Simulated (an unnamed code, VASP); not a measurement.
**One calculation of B6Br, two programs**

File INCAR:

```
SYSTEM = B6Br
ALGO = Normal ; EDIFF = 1E-7
EDIFFG = -0.04 ; ENCUT = 500
GGA = PE ; GGA_COMPAT = .FALSE.
IBRION = 2 ; ISIF = 3
ISMEAR = 0 ; LASPH = .TRUE.
LCHARG = .FALSE. ; LREAL = .FALSE.
LWAVE = .FALSE. ; NELM = 120
NELMIN = 4 ; NSW = 90
PREC = Accurate ; SIGMA = 0.1
```

The input KPOINTS:

```
k-points
0
G
  4 4 4
  0 0 0
```

File POSCAR:

```
B6Br
1.0
    4.2208319300      0.0000000000      0.0000000000
    0.0000000000      4.2208319300      0.0000000000
    0.0000000000      0.0000000000      4.2208319300
B Br
6 1
Direct
    0.2070000000      0.5000000000      0.5000000000
    0.5000000000      0.2070000000      0.5000000000
    0.7930000000      0.5000000000      0.5000000000
    0.5000000000      0.7930000000      0.5000000000
    0.5000000000      0.5000000000      0.2070000000
    0.5000000000      0.5000000000      0.7930000000
    0.0000000000      0.0000000000      0.0000000000
```

Input for the unnamed code:

```yaml
crystal:
  lattice:
    - [4.22083193, 0.0, 0.0]
    - [0.0, 4.22083193, 0.0]
    - [0.0, 0.0, 4.22083193]
  atoms:
    - { symbol: B, position: [0.207, 0.5, 0.5] }
    - { symbol: B, position: [0.5, 0.207, 0.5] }
    - { symbol: B, position: [0.793, 0.5, 0.5] }
    - { symbol: B, position: [0.5, 0.793, 0.5] }
    - { symbol: B, position: [0.5, 0.5, 0.207] }
    - { symbol: B, position: [0.5, 0.5, 0.793] }
    - { symbol: Br, position: [0.0, 0.0, 0.0] }
basis:
  ecutwfc: 420
kpoints:
  mp_grid: { grid: [4, 4, 4] }
hamiltonian:
  xc: pbe
scf:
  occupations: { method: gaussian, width: 0.1 }
  lower_state_search: "off"
output:
  forces: true
  stress: true
  eigenvalues: true
relax:
  adjacent_minimum: "off"
  f_tol: 0.04
  max_steps: 70
  cell: { stress_tol: 0.4 }
```

Alike in both runs: task relaxation of cell and atoms; functional PBE; k mesh 4 × 4 × 4; occupations gaussian, width 0.1 eV; no spin polarisation.

|  | VASP | unnamed code |
| --- | --- | --- |
| version | VASP 6.6.1 | unnamed code |
| potentials or method | VASP PAW PBE potentials, release 64 (B, Br) | scalar-relativistic, plane waves, PAW |
| plane-wave cutoff (eV) | 500 | 420 |
| valence electrons in the cell | 25 | 25 |

VASP gave:

- gap on the k mesh at the Fermi level, each at its own relaxed structure (eV): none
- relaxed volume (Å³/atom): 10.89
- relaxed length of the cell vector where the two differ most in proportion (Å): 4.240

Task: Which values does the unnamed code return?

Result: gap on the k mesh at the Fermi level, each at its own relaxed structure (eV): none; relaxed volume (Å³/atom): 10.87; relaxed length of the cell vector where the two differ most in proportion (Å): 4.238.

A gap of «none» marks a metal or a gap that the smearing closes.

The k mesh is coarse, so the values compare programs but aren't converged.

How long it took:

- unnamed code: 1.5 s of wall time on 1 thread of an AMD EPYC 9R45 (Zen 5), started by `dft run input.yaml --threads 1 --pin off --max-ram 2048MiB --backend cpu --events-out ev --progress --plain --runs-dir out`.

Each time is that of a single run on a shared host, so it is rough. The unnamed code's time covers its whole relaxation, of 4 steps. The unnamed code was a development build.
